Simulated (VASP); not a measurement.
The system is Ta2Si.

```xyz
6
Lattice="-3.1352 3.0490 2.5335 3.0935 -3.0435 2.4757 3.1304 3.0387 -2.5268" Properties=species:S:1:pos:R:3 pbc="T T T"
Ta    2.0383    1.1285    2.3380
Ta   -1.0092    1.9484    2.5614
Ta    0.9283    2.1996    0.0894
Ta    4.2210    0.9878    0.0325
Si   -0.0742   -0.0036    1.3559
Si   -0.0004   -0.0408    3.9049
```

Base run:

```yaml
Program: VASP 6.6.1
Functional: PBEsol
Potentials_or_basis: VASP PAW PBE potentials, release 64 (Ta_pv, Si)
Cutoff: 520 eV
k_mesh: 6 × 6 × 6
Occupations: gaussian, width 0.1 eV
Spin: no spin polarisation
```

Its results: band gap on the k mesh zero (bands 26 and 27 overlap by 0.63 eV); pressure 5.1 GPa; largest force 4.096 eV/Å.

Q: After a change of settings the same cell gave: band gap on the k mesh zero (bands 26 and 27 overlap by 0.47 eV); pressure 6.3 GPa; largest force 4.080 eV/Å. Which change was it?
A. k mesh from 6 × 6 × 6 to 2 × 2 × 2
B. k mesh from 6 × 6 × 6 to 4 × 4 × 4; further incar settings from ALGO = Fast; EDIFF = 1e-06; NBANDS = 35 to ALGO = Fast; EDIFF = 1e-07; NBANDS = 35
C. k mesh from 6 × 6 × 6 to 4 × 4 × 2

A: A.

Caveats: some runs use coarse meshes; the PAW data sets were made with another functional, which shifts forces and pressure a little; spin-orbit coupling is left out, which moves the levels of the heavy elements; the stress differs along the axes, from 1 to 9 GPa (at least some runs).

Cost: 5 timed runs behind this (PBEsol single point; inputs of 6 atoms) took 7.5 s to 4.3 min of wall time each (median 49 s), on one MPI rank of AMD EPYC 9R45 (Zen 5). Launch command of the longest: `mpirun -np 1 vasp_std > vasp.out`. The hosts were shared with other jobs.
